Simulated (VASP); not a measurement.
A run of VASP 6.6.1 is set up as follows.

File POSCAR:

```
HfSi3O8
1.0
    3.4443547281      0.0000000000      0.0000000000
    0.0000000000      5.8149939820      0.0000000000
    0.0000000000      0.0000000000      5.8223231925
Si O Hf
3 8 1
Direct
    0.5000000000      0.0000000000      0.5726417265
    0.0000000000      0.7522049473     -0.0568846915
    0.0000000000      0.2477950527     -0.0568846915
    0.5000000000      0.7909183911      0.3861442451
    0.0000000000      0.0000000000      0.0833717753
    0.0000000000      0.0000000000      0.6618062596
    0.5000000000      0.7626621065      0.8441348258
    0.5000000000      0.2090816089      0.3861442451
    0.0000000000      0.5000000000      0.1040660737
    0.0000000000      0.5000000000      0.7008965991
    0.5000000000      0.2373378935      0.8441348258
    0.5000000000      0.5000000000      0.5304288070
```

INCAR.step1

```
SYSTEM = HfSi3O8
PREC = Accurate
ENCUT = 520
ISMEAR = -1
SIGMA = 0.02
LREAL = .FALSE.
LASPH = .TRUE.
NELM = 100
NBANDS = 47
GGA = PE
ALGO = Normal
EDIFF = 1E-4
LWAVE = .TRUE.
LCHARG = .FALSE.
```

The input INCAR.step2:

```
SYSTEM = HfSi3O8
PREC = Accurate
ENCUT = 520
EDIFF = 1E-7
ISMEAR = -1
SIGMA = 0.02
LREAL = .FALSE.
LASPH = .TRUE.
NELM = 100
ALGO = Normal
ISIF = 2
LWAVE = .FALSE.
LCHARG = .FALSE.
METAGGA = R2SCAN
LMIXTAU = .TRUE.
NBANDS = 47
ISTART = 1
```

Contents of KPOINTS:

```
Automatic mesh
0
G
  6 4 4
  0 0 0
```

Potentials or basis: VASP PAW PBE potentials, release 64 (Si, O, Hf_pv).

The run is started by

```bash
$ cat potpaw_PBE.64/Si/POTCAR potpaw_PBE.64/O/POTCAR potpaw_PBE.64/Hf_pv/POTCAR > POTCAR
$ cp INCAR.step1 INCAR
$ mpirun -np 1 vasp_std > vasp.out
$ cp INCAR.step2 INCAR
$ mpirun -np 1 vasp_std > vasp.out
```

(1) Predict the largest force.

(2) Estimate the band gap on the k mesh.

(3) What does it give for the pressure?

Answers

(1) 0.223 eV/Å.

(2) 4.64 eV (least direct gap 4.92 eV).

(3) -0.5 GPa.

Caveat: the PAW data sets were made with another functional, which shifts forces and pressure a little; spin-orbit coupling is left out, which moves the levels of the heavy elements.

The r2SCAN single point behind this (12 atoms in its input) took 15 min on one MPI rank of Intel Xeon Platinum 8259CL (Skylake/Cascade Lake). The host was shared with other jobs, which can slow a run.
